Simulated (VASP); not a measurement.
# Pr4O (Pm-3m) in VASP: vibrations by perturbation theory with PBE

Aim: the vibrations by perturbation theory of Pr4O with PBE.

Program: VASP 6.6.1. These are calculated values, not measurements. Logs are shortened: lines on timing, memory, paths and dates and some standing lists are left out, and cuts for length are marked.

### Step 1. The cell of the first run

It takes space group Pm-3m (No. 221, cubic). Conventional cell: a = 5.183 Å, b = 5.183 Å, c = 5.183 Å, α = 90.00°, β = 90.00°, γ = 90.00°. Within 3.4 Å of Pr (site symmetry 4/mmm) lie 2 O at 2.59 Å. Pr (site symmetry m-3m) has 12 Pr at 3.67 Å and 8 O at 4.49 Å within 4.8 Å. Within 3.4 Å of O (site symmetry m-3m) lie 6 Pr at 2.59 Å.

### Step 2. Vibrations by perturbation theory, PBE

INCAR

```
SYSTEM = Pr4O
ALGO = Normal
EDIFF = 1E-8
ENCUT = 600
GGA = PE
GGA_COMPAT = .False.
IBRION = 8
ISIF = 2
ISMEAR = -1
KPAR = 4
LASPH = .True.
LCHARG = .False.
LMAXMIX = 6
LREAL = .False.
LWAVE = .False.
NELM = 200
NSW = 1
PREC = Accurate
SIGMA = 0.15
```

KPOINTS

```
k-points
0
Gamma
  8 8 8
  0 0 0
```

POSCAR

```
Pr4O
1.0
    5.1833281506      0.0000000000      0.0000000000
    0.0000000000      5.1833281506      0.0000000000
    0.0000000000      0.0000000000      5.1833281506
Pr O
4 1
Direct
    0.0000000000      0.5000000000      0.5000000000
    0.5000000000      0.5000000000      0.0000000000
    0.5000000000      0.0000000000      0.5000000000
    0.0000000000      0.0000000000      0.0000000000
    0.5000000000      0.5000000000      0.5000000000
```

Potentials or basis: VASP PAW PBE potentials, release 64 (Pr_3, O), 4f in core.

Command:

```sh
$ cat potpaw_PBE.64/Pr_3/POTCAR potpaw_PBE.64/O/POTCAR > POTCAR
$ mpirun -np 4 vasp_std > vasp.out
```

OUTCAR:

```text
SYSTEM = Pr4O
   EDIFF = 1E-8
   ENCUT = 600
   GGA = PE
   IBRION = 8
   ISIF = 2
   ISMEAR = -1
   LASPH = .True.
   LREAL = .False.
   NELM = 200
   NSW = 1
   PREC = Accurate

 ion  position               nearest neighbor table
   1  0.000  0.500  0.500-   5 2.59   5 2.59   4 3.67   2 3.67   2 3.67   4 3.67   3 3.67   4 3.67
                             4 3.67   2 3.67   3 3.67   3 3.67   2 3.67   3 3.67
   2  0.500  0.500  0.000-   5 2.59   5 2.59   4 3.67   1 3.67   1 3.67   3 3.67   3 3.67   3 3.67
                             4 3.67   3 3.67   1 3.67   4 3.67   1 3.67   4 3.67
   3  0.500  0.000  0.500-   5 2.59   5 2.59   4 3.67   1 3.67   2 3.67   4 3.67   1 3.67   2 3.67
                             2 3.67   2 3.67   1 3.67   4 3.67   4 3.67   1 3.67
   4  0.000  0.000  0.000-   1 3.67   2 3.67   3 3.67   1 3.67   3 3.67   1 3.67   2 3.67   1 3.67
                             2 3.67   3 3.67   3 3.67   2 3.67
   5  0.500  0.500  0.500-   1 2.59   2 2.59   3 2.59   2 2.59   3 2.59   1 2.59

  LATTYP: Found a simple cubic cell.
 ALAT       =     5.1833281506

  Lattice vectors:

 A1 = (   5.1833281506,   0.0000000000,   0.0000000000)
 A2 = (   0.0000000000,   5.1833281506,   0.0000000000)
 A3 = (   0.0000000000,   0.0000000000,   5.1833281506)

Analysis of symmetry for initial positions (statically):
=====================================================================
 Subroutine PRICEL returns:
 Original cell was already a primitive cell.

 Routine SETGRP: Setting up the symmetry group for a
 simple cubic supercell.

 Subroutine GETGRP returns: Found 48 space group operations
 (whereof 48 operations were pure point group operations)
 out of a pool of 48 trial point group operations.

The static configuration has the point symmetry O_h .

Analysis of symmetry for dynamics (positions and initial velocities):
[... 1014 lines left out ...]
------------------------ aborting loop because EDIFF is reached ----------------------------------------

 INTERNAL STRAIN TENSOR  FOR ION    5  DIRECTION 1   (eV/Angst):
 -----------------------------------------------------------------------------
    -0.00191 -0.00000  0.00000
    -0.00000  0.00414  0.00000
     0.00000  0.00000  0.00414

 INTERNAL STRAIN TENSOR FOR ION    5 for displacements in x,y,z  (eV/Angst):
          X           Y           Z          XY          YZ          ZX
  --------------------------------------------------------------------------------
  x     0.00000     0.00000     0.00000     0.00000     0.00000     0.00000
  y     0.00000     0.00000     0.00000     0.00000     0.00000     0.00000
  z     0.00000     0.00000     0.00000     0.00000     0.00000     0.00000

 SECOND DERIVATIVES (NOT SYMMETRIZED)
 ------------------------------------
               1X          1Y          1Z          2X          2Y          2Z          3X          3Y          3Z          4X          4Y          4Z          5X          5Y          5Z
  1X    -4.793896    0.000000   -0.000000    1.409810   -0.000000    0.000000    1.409810    0.000000    0.000000    0.738481   -0.000000    0.000000    1.235795    0.000000   -0.000000
  1Y     0.000000   -4.065320    0.000000    0.000000    0.470247    0.000000    0.000000    1.413627    0.000000    0.000000    1.502527    0.000000    0.000000    0.678919    0.000000
  1Z     0.000000    0.000000   -4.065320    0.000000    0.000000    1.413627    0.000000    0.000000    0.470247    0.000000    0.000000    1.502527    0.000000    0.000000    0.678919
  2X     1.413627    0.000000    0.000000   -4.065320    0.000000    0.000000    0.470247    0.000000    0.000000    1.502527    0.000000    0.000000    0.678919    0.000000    0.000000
  2Y     0.000000    0.470247    0.000000    0.000000   -4.065320    0.000000    0.000000    1.413627    0.000000    0.000000    1.502527    0.000000    0.000000    0.678919    0.000000
  2Z     0.000000    0.000000    1.409810   -0.000000   -0.000000   -4.793896   -0.000000    0.000000    1.409810   -0.000000   -0.000000    0.738481   -0.000000   -0.000000    1.235795
  3X     1.413627    0.000000    0.000000    0.470247    0.000000    0.000000   -4.065320    0.000000    0.000000    1.502527    0.000000    0.000000    0.678919    0.000000    0.000000
  3Y     0.000000    1.409810   -0.000000    0.000000    1.409810    0.000000   -0.000000   -4.793896   -0.000000    0.000000    0.738481   -0.000000   -0.000000    1.235795    0.000000
  3Z     0.000000    0.000000    0.470247    0.000000    0.000000    1.413627    0.000000    0.000000   -4.065320    0.000000    0.000000    1.502527    0.000000    0.000000    0.678919
  4X     0.744192   -0.000000   -0.000000    1.496614    0.000000    0.000000    1.496614    0.000000    0.000000   -4.652919   -0.000000   -0.000000    0.915500   -0.000000    0.000000
  4Y     0.000000    1.496614    0.000000    0.000000    1.496614    0.000000   -0.000000    0.744192   -0.000000   -0.000000   -4.652919   -0.000000   -0.000000    0.915500   -0.000000
  4Z     0.000000    0.000000    1.496614   -0.000000   -0.000000    0.744192    0.000000   -0.000000    1.496614    0.000000    0.000000   -4.652919   -0.000000   -0.000000    0.915500
  5X     1.231469    0.000000    0.000000    0.672592    0.000000    0.000000    0.672592   -0.000000   -0.000000    0.913177    0.000000   -0.000000   -3.489830    0.000000   -0.000000
  5Y    -0.000000    0.672592    0.000000    0.000000    0.672592    0.000000    0.000000    1.231469    0.000000    0.000000    0.913177    0.000000    0.000000   -3.489830   -0.000000
  5Z    -0.000000    0.000000    0.672592    0.000000   -0.000000    1.231469    0.000000   -0.000000    0.672592    0.000000    0.000000    0.913177    0.000000    0.000000   -3.489830

 Eigenvectors and eigenvalues of the dynamical matrix
 ----------------------------------------------------

   1 f  =    7.413423 THz    46.579908 2PiTHz  247.285161 cm-1    30.659439 meV
             X         Y         Z           dx          dy          dz
      0.000000  2.591664  2.591664    -0.110224   -0.028225    0.000000
      2.591664  2.591664  0.000000    -0.052090   -0.028225    0.000000
      2.591664  0.000000  2.591664    -0.052090   -0.059724   -0.000000
      0.000000  0.000000  0.000000    -0.078087   -0.042311   -0.000000
      2.591664  2.591664  2.591664     0.865661    0.469049    0.000000
[... 105 lines left out ...]
  15 f/i=    0.004625 THz     0.029060 2PiTHz    0.154273 cm-1     0.019127 meV
             X         Y         Z           dx          dy          dz
      0.000000  2.591664  2.591664     0.033366    0.012157    0.491275
      2.591664  2.591664  0.000000     0.033293    0.012157    0.492350
      2.591664  0.000000  2.591664     0.033293    0.012184    0.491275
      0.000000  0.000000  0.000000     0.033344    0.012176    0.492026
      2.591664  2.591664  2.591664     0.011263    0.004113    0.166198

--------------------------------------------------------------------------------------------------------

 ELASTIC MODULI CONTR FROM IONIC RELAXATION (kBar)
 Direction    XX          YY          ZZ          XY          YZ          ZX
 --------------------------------------------------------------------------------
 XX           0.0000      0.0000      0.0000      0.0000      0.0000      0.0000
 YY           0.0000      0.0000      0.0000      0.0000      0.0000      0.0000
 ZZ           0.0000      0.0000      0.0000      0.0000      0.0000      0.0000
 XY           0.0000      0.0000      0.0000      0.0000      0.0000      0.0000
 YZ           0.0000      0.0000      0.0000      0.0000      0.0000      0.0000
 ZX           0.0000      0.0000      0.0000      0.0000      0.0000      0.0000
 --------------------------------------------------------------------------------
```

stdout:

```text
POSCAR found type information on POSCAR PrO
 POSCAR found :  2 types and       5 ions
 scaLAPACK will be used
 LDA part: xc-table for (Slater+PW92), standard interpolation
 POSCAR, INCAR and KPOINTS ok, starting setup
 FFT: planning ... GRIDC
 FFT: planning ... GRID_SOFT
 FFT: planning ... GRID
 WAVECAR not read
 entering main loop
 Linear response reoptimize wavefunctions to high precision
 Linear response DOF=           4
 Linear response progress:
 first order change of Fermi-energy  -0.25437E-03
 force on displaced ion       1 direction 1 :  -4.794  -0.000   0.000
 Linear response progress:
 first order change of Fermi-energy   0.31666E-03
 force on displaced ion       1 direction 2 :   0.000  -4.065   0.000
 Linear response progress:
 first order change of Fermi-energy  -0.39122E-03
 force on displaced ion       4 direction 1 :  -4.653  -0.000   0.000
 Linear response progress:
 first order change of Fermi-energy  -0.15089E-03
 force on displaced ion       5 direction 1 :  -3.490   0.000   0.000
 Linear response finished
```

Run time: 11 min. Hardware: 4 MPI ranks of Intel Xeon 6975P-C (Granite Rapids), shared host; peak memory 1.2 GiB.

Results:

```
Highest phonon frequency at Γ, LO-TO splitting left out : 247 cm⁻¹
```

Phonon frequencies in cm⁻¹ (negative: imaginary):
| q point | frequencies |
| --- | --- |
| (0.000, 0.000, 0.000) | 0 0 0 94 94 94 103 103 103 113 113 113 247 247 247 |

Caveat: spin-orbit coupling is left out, which moves the levels of the heavy elements; the 4f electrons are frozen in the core, so they carry no moment and show no levels; the run has no spin polarisation. Spin polarisation is off, so any magnetic state and its effect on volume and gap are missing.
